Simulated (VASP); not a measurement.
Crystal: LiYP.

```
Li Y P
1.0
     4.00119    0.00000    0.00000
    -2.00059    3.46513    0.00000
     0.00000    0.00000    4.17614
Li Y P
1 1 1
Direct
  0.33333 0.66667 0.93329
  0.66667 0.33333 0.05565
  0.66667 0.33333 0.53943
```

- Program: VASP 6.6.1
- Task: relaxation of cell and atoms
- Functional: PBE
- Potentials or basis: VASP PAW PBE potentials, release 64 (Li_sv, Y_sv, P)
- Cutoff: 600 eV
- k mesh: 6 × 6 × 4
- Occupations: gaussian, width 0.1 eV
- Spin: no spin polarisation

At the start: pressure 46.0 GPa; volume 19.30 Å³/atom.

Q: How do energy, volume and symmetry change on relaxing?

A: Over 20 steps the energy falls by 2519.5 meV/atom and the volume is 27.60 Å³/atom (+43.0 %); space group P3m1 (No. 156, to 0.05 Å).

Step by step:
| step | energy change (eV) | largest force (eV/Å) | pressure (GPa) | volume (Å³) |
| --- | --- | --- | --- | --- |
| 1 | 0.0000 | 5.5297 | 45.98 | 57.90 |
| 2 | -2.7922 | 2.7326 | -3.88 | 111.56 |
| 3 | -3.9209 | 4.3904 | 5.02 | 80.90 |
| 4 | -4.9081 | 2.6579 | -2.36 | 93.42 |
| 5 | -5.0185 | 2.4227 | -4.02 | 99.29 |
| 6 | -5.8026 | 3.0488 | 0.50 | 96.15 |
| 7 | -5.8100 | 3.4070 | 1.33 | 95.70 |
| 8 | -6.5179 | 1.6299 | 0.88 | 97.06 |
| 9 | -6.7440 | 1.9218 | 1.92 | 98.50 |
| 10 | -7.1796 | 1.0892 | -2.43 | 102.75 |
| 11 | -7.1955 | 0.9209 | -3.24 | 103.64 |
| 12 | -7.3493 | 0.6415 | -2.64 | 98.06 |
| 13 | -7.5284 | 0.2679 | -0.45 | 87.13 |
| 14 | -7.5354 | 0.5013 | 0.42 | 84.33 |
| 15 | -7.5357 | 0.4503 | 0.22 | 84.91 |
| 16 | -7.5553 | 0.2006 | -0.38 | 83.49 |
| 17 | -7.5553 | 0.2106 | -0.35 | 83.55 |
| 18 | -7.5584 | 0.0415 | 0.10 | 82.66 |
| 19 | -7.5584 | 0.0419 | 0.10 | 82.66 |
| 20 | -7.5586 | 0.0364 | 0.04 | 82.80 |

Final structure:
```
CELL_PARAMETERS angstrom
4.26384 0.00000 0.00000
-2.13192 3.69259 0.00000
0.00000 0.00000 5.25908
ATOMIC_POSITIONS crystal
Li 0.33333 0.66667 0.67936
Y 0.66667 0.33333 0.17434
P 0.66667 0.33333 0.67467
```

Caveat: the k points lie up to 0.30 Å⁻¹ apart in the final cell; the cutoff is under 1.25 times the usual one of these potentials, so pressure, stress and relaxed cells hold a basis-set (Pulay) error; the volume moved by over 15 % at a fixed basis, so the end points are rough.

Time and hardware: the PBE cell relaxation behind this (3 atoms in its input) took 4.5 min (wall time) on one MPI rank of Intel Xeon Platinum 8375C (Ice Lake). The command was `mpirun -np 1 vasp_std > vasp.out`. The host was shared, so the time is rough.
